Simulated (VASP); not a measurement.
Crystal: SnTe2.

```
Sn Te
1.0
     6.95857    0.00000    0.00000
     0.00000    6.95857    0.00000
     0.00000    0.00000    4.41791
Sn Te
2 4
Direct
  0.00000 0.00000 0.00000
  0.50000 0.50000 0.50000
  0.30235 0.30235 0.00000
  0.19765 0.80235 0.50000
  0.80235 0.19765 0.50000
  0.69765 0.69765 0.00000
```

Base run:

- Program: VASP 6.6.1
- Functional: LDA
- Potentials or basis: VASP PAW LDA potentials, release 64 (Sn_d, Te)
- Cutoff: 520 eV
- k mesh: 4 × 4 × 6
- Occupations: fermi-dirac, width 0.02 eV
- Spin: no spin polarisation

Its results: band gap on the k mesh zero (bands 26 and 27 overlap by 0.08 eV); pressure -2.0 GPa; largest force 0.061 eV/Å.

Task: The run is repeated on the same cell with these changes: functional from LDA to PBE; potentials or basis from VASP PAW LDA potentials, release 64 (Sn_d, Te) to VASP PAW PBE potentials, release 64 (Sn_d, Te). What comes out?

Result: Band gap on the k mesh zero (bands 26 and 27 overlap by 0.08 eV); pressure 1.1 GPa; largest force 0.090 eV/Å.

Caveats: the structure was generated, so it needn't be the stable form of SnTe2; semilocal functionals underestimate gaps, and a narrow one can read as zero; spin-orbit coupling is left out, which moves the levels of the heavy elements.

Wall times with 6 atoms in the input: PBE single point, 75 s; LDA single point, 82 s. They ran on one MPI rank of Intel Xeon 6975P-C (Granite Rapids). Launch command: `mpirun -np 1 vasp_std > vasp.out`. Each time covers all that its run computed. The hosts were shared with other jobs, which can slow a run.
